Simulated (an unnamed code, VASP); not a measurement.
**Hg: VASP beside the unnamed code**

```xyz
2
Lattice="0.0000 3.3303 3.3303 3.3303 0.0000 3.3303 3.3303 3.3303 0.0000" Properties=species:S:1:pos:R:3 pbc="T T T"
Hg   -0.8326   -0.8326   -0.8326
Hg    0.8326    0.8326    0.8326
```

Alike in both runs: task relaxation of cell and atoms; functional PBE; k mesh 11 × 11 × 11; occupations fermi-dirac, width 0.05 eV; no spin polarisation.

|  | VASP | unnamed code |
| --- | --- | --- |
| version | VASP 6.6.1 | unnamed code |
| potentials or method | VASP PAW PBE potentials, release 64 (Hg) | PAW with the unnamed code's default frozen-core files, scalar-relativistic |
| plane-wave cutoff (eV) | 600 | 420 |
| valence electrons in the cell | 24 | 40 |

|  | VASP | unnamed code | unnamed code less VASP |
| --- | --- | --- | --- |
| relaxed volume (Å³/atom) | 57.18 | 56.45 | -0.728 |
| relaxed cell length with the largest relative difference (Å) | 5.448 | 5.425 | -0.0232 |

VASP's potentials hold 24 valence electrons a cell and the unnamed code's 40, so a difference there can come from the potentials and not from the codes.

Neither program's run includes spin-orbit coupling. Noted on VASP's run: the volume moved by over 15 %.

Run times:

|  | VASP | unnamed code |
| --- | --- | --- |
| wall time | not given | 34 s |
| run on | 1 core | 1 thread |
| processor | AMD EPYC 7R13 | Intel Xeon Platinum 8581C (Emerald Rapids) |
| launch command | `mpirun -np 1 vasp_std > vasp.out` | `dft run input.yaml --threads 1 --pin off --max-ram 2048MiB --backend cpu --events-out ev --progress --plain --runs-dir out` |

Each run was timed once on a shared host, so it is rough. The unnamed code's time covers its whole relaxation, of 13 steps. The unnamed code was a development build. These times show the scale of the cost.
